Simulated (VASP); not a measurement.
# Si (Fd-3m) in VASP: further runs, part 2 of 2

VASP 6.6.1. The steps go on from the part before.

### Step 4. Single point, r2SCAN (20.99 Å³/atom)

This run uses another cell than the first one, of 20.99 Å³/atom.

File POSCAR:

```
Si
1.0
    0.0000000000      2.7585572117      2.7585572117
    2.7585572117      0.0000000000      2.7585572117
    2.7585572117      2.7585572117      0.0000000000
Si
2
Direct
    0.5000000000      0.5000000000      0.5000000000
    0.7500000000      0.7500000000      0.7500000000
```

File INCAR.step1:

```
SYSTEM = Si
PREC = Accurate
ENCUT = 550
ISMEAR = -1
SIGMA = 0.05
LREAL = .FALSE.
LASPH = .TRUE.
NELM = 120
NBANDS = 11
GGA = PE
ALGO = Normal
EDIFF = 1E-5
LWAVE = .TRUE.
LCHARG = .FALSE.
GGA_COMPAT = .FALSE.
```

File INCAR.step2:

```
SYSTEM = Si
PREC = Accurate
ENCUT = 550
EDIFF = 1E-6
ISMEAR = -1
SIGMA = 0.05
LREAL = .FALSE.
LASPH = .TRUE.
NELM = 120
ALGO = Normal
ISIF = 2
LWAVE = .FALSE.
LCHARG = .FALSE.
METAGGA = R2SCAN
LMIXTAU = .TRUE.
NBANDS = 11
ISTART = 1
GGA_COMPAT = .FALSE.
```

File KPOINTS:

```
regular mesh
0
G
  9 9 9
  0 0 0
```

Potentials or basis: VASP PAW PBE potentials, release 64 (Si).

On the command line:

```bash
> cat potpaw_PBE.64/Si/POTCAR > POTCAR
> cp INCAR.step1 INCAR
> mpirun -np 1 vasp_std > vasp.out
> cp INCAR.step2 INCAR
> mpirun -np 1 vasp_std > vasp.out
```

OUTCAR:

```text
SYSTEM = Si
   PREC = Accurate
   ENCUT = 550
   EDIFF = 1E-6
   ISMEAR = -1
   LREAL = .FALSE.
   LASPH = .TRUE.
   NELM = 120
   ISIF = 2
   METAGGA = R2SCAN
   ISTART = 1

 ion  position               nearest neighbor table
   1  0.500  0.500  0.500-   2 2.39   2 2.39   2 2.39   2 2.39
   2  0.750  0.750  0.750-   1 2.39   1 2.39   1 2.39   1 2.39

  LATTYP: Found a face centered cubic cell.
 ALAT       =     5.5171144234

  Lattice vectors:

 A1 = (   0.0000000000,   2.7585572117,   2.7585572117)
 A2 = (   2.7585572117,   0.0000000000,   2.7585572117)
 A3 = (   2.7585572117,   2.7585572117,   0.0000000000)

Analysis of symmetry for initial positions (statically):
=====================================================================
 Subroutine PRICEL returns:
 Original cell was already a primitive cell.

 Routine SETGRP: Setting up the symmetry group for a
 face centered cubic supercell.

 Subroutine GETGRP returns: Found 48 space group operations
 (whereof 24 operations were pure point group operations)
 out of a pool of 48 trial point group operations.

The static configuration has the point symmetry T_d .
 The point group associated with its full space group is O_h .

Analysis of symmetry for dynamics (positions and initial velocities):
=====================================================================
 Subroutine PRICEL returns:
 Original cell was already a primitive cell.

 Routine SETGRP: Setting up the symmetry group for a
 face centered cubic supercell.

 Subroutine GETGRP returns: Found 48 space group operations
 (whereof 24 operations were pure point group operations)
 out of a pool of 48 trial point group operations.

The dynamic configuration has the point symmetry T_d .
 The point group associated with its full space group is O_h .

 Subroutine INISYM returns: Found 48 space group operations
 (whereof 24 operations are pure point group operations),
[... 120 lines left out ...]
   LORBIT       =      0    0 simple, 1 ext, 2 COOP (PROOUT), +10 PAW based schemes
   METAGGA = R2SCAN    functional components
   LHFCALC =     F    Hartree Fock is set to
   AEXX    =    0.0000 exact exchange contribution
   IVDW    =     0    specifies the selected vdW correction
   LEPSILON=     F    determine dielectric tensor
   LRPA    =     F    only Hartree local field effects (RPA)
 non-spin polarized calculation
  energy-cutoff  :      550.00
  volume of cell :       41.98
 maximum number of plane-waves:      1249
 NGX is ok and might be reduce to    30

 number of electron       8.0000000 magnetization

 Free energy of the ion-electron system (eV)
  ---------------------------------------------------
  ext. energy  EPLUGINS =         0.00000000
  ---------------------------------------------------
  free energy    TOTEN  =       -17.52768590 eV

  energy without entropy =      -17.52768373  energy(sigma->0) =      -17.52768482

 E-fermi :   5.6817     XC(G=0):  -9.6672

 val. band max:        5.2658859832   @ k =   0.0000   0.0000   0.0000
 cond. band min:       6.1336102517   @ k =   0.4444   0.4444   0.0000
 fundamental gap:      0.8677242685
 Fermi energy:         5.6817148602

 k-point     1 :       0.0000    0.0000    0.0000
  band No.  band energies     occupation
      1      -6.9297      2.00000
      2       5.2659      1.99951
      3       5.2659      1.99951
      4       5.2659      1.99951
      5       8.0011      0.00000
      6       8.0011      0.00000
      7       8.0011      0.00000
      8       8.6778      0.00000
      9      13.3691      0.00000
     10      13.3691      0.00000
     11      13.7502      0.00000
[... 309 lines left out ...]
 k-point    24 :       0.4444    0.4444    0.0000
  band No.  band energies     occupation
      1      -3.5730      2.00000
      2      -1.8346      2.00000
      3       2.4321      2.00000
      4       2.4321      2.00000
      5       6.1336      0.00024
      6       6.5560      0.00000
      7      14.9624      0.00000
      8      14.9624      0.00000
      9      17.2814      0.00000
     10      17.4992      0.00000
     11      17.4993      0.00000

 [... further k-points ...]

------------------------ aborting loop because EDIFF is reached ----------------------------------------

  FORCE on cell =-STRESS in cart. coord.  units (eV):
  Direction    XX          YY          ZZ          XY          YZ          ZX
  --------------------------------------------------------------------------------------
  -------------------------------------------------------------------------------------
  Total       -0.9884003     -0.9884003     -0.9884003      0.0000000      0.0000000      0.0000000
  in kB      -37.7196327    -37.7196327    -37.7196327      0.0000000      0.0000000      0.0000000
  external PRESSURE =     -37.7196327 kB  Pullay stress =       0.0000000 kB

 VOLUME and BASIS-vectors are now :
 -----------------------------------------------------------------------------
  energy-cutoff  :      550.00
  volume of cell :       41.98
      direct lattice vectors                 reciprocal lattice vectors
     0.000000000  2.758557212  2.758557212    -0.181254171  0.181254171  0.181254171
     2.758557212  0.000000000  2.758557212     0.181254171 -0.181254171  0.181254171
     2.758557212  2.758557212  0.000000000     0.181254171  0.181254171 -0.181254171

 POSITION                                       TOTAL-FORCE (eV/Angst)
 -----------------------------------------------------------------------------------
      2.75856      2.75856      2.75856         0.000000      0.000000     -0.000000
      4.13784      4.13784      4.13784        -0.000000     -0.000000      0.000000
 -----------------------------------------------------------------------------------
    total drift:                                0.000000     -0.000000     -0.000000

  FREE ENERGIE OF THE ION-ELECTRON SYSTEM (eV)
  ---------------------------------------------------
  free  energy   TOTEN  =       -17.5276859019 eV

  energy  without entropy=      -17.5276837300  energy(sigma->0) =      -17.52768482
```

OUTCAR.step1:

```text
SYSTEM = Si
   PREC = Accurate
   ENCUT = 550
   ISMEAR = -1
   LREAL = .FALSE.
   LASPH = .TRUE.
[... 559 lines left out ...]
      2.75856      2.75856      2.75856        -0.000000     -0.000000      0.000000
      4.13784      4.13784      4.13784         0.000000      0.000000     -0.000000
 -----------------------------------------------------------------------------------
    total drift:                                0.000000     -0.000000     -0.000000

  FREE ENERGIE OF THE ION-ELECTRON SYSTEM (eV)
  ---------------------------------------------------
  free  energy   TOTEN  =       -10.8405638599 eV

  energy  without entropy=      -10.8405510817  energy(sigma->0) =      -10.84055747
```

Wall time 88 s (1 thread of Intel Xeon (Emerald Rapids), shared host); peak memory 0.16 GiB.

What came out:

| Quantity | Value |
| --- | --- |
| Free energy | -17.5277 eV |
| Pressure | -3.8 GPa |
| Band gap on the k mesh | 0.87 eV (least direct gap 2.74 eV) |

Levels at points of the mesh, in eV from the valence-band top:
| k point | band 2 | band 3 | band 4 | band 5 | band 6 | band 7 |
| --- | --- | --- | --- | --- | --- | --- |
| (0.00, 0.00, 0.00) | 0.00 | 0.00 | 0.00 | 2.74 | 2.74 | 2.74 |

Caveat: the cell stands under tension; the PAW data sets were made with another functional, which shifts forces and pressure a little; an odd mesh through Γ misses points on the zone boundary, where band edges can lie.

### Step 5. Summary

```tsv
cell	gap on the mesh (eV)	pressure (GPa)
a = 3.951 Å, angles 60.0°, 2 atoms	0.93	-6.6
a = 3.745 Å, angles 60.0°, 2 atoms	0.64	9.3
a = 3.901 Å, angles 60.0°, 2 atoms	0.87	-3.8
```

Alike in all rows: task single point; level r2SCAN; potentials or basis VASP PAW PBE potentials, release 64 (Si); no spin polarisation; k mesh 9 × 9 × 9; cutoff (eV) 550; smearing fermi-dirac 0.05 eV.

Caveats: the PAW data sets were made with another functional, which shifts forces and pressure a little; an odd mesh through Γ misses points on the zone boundary, where band edges can lie; the cell stands under tension (at least some runs); the cell stands under pressure (at least some runs).

Total energies depend on the potentials used, so only differences within one code and one set of settings carry meaning.
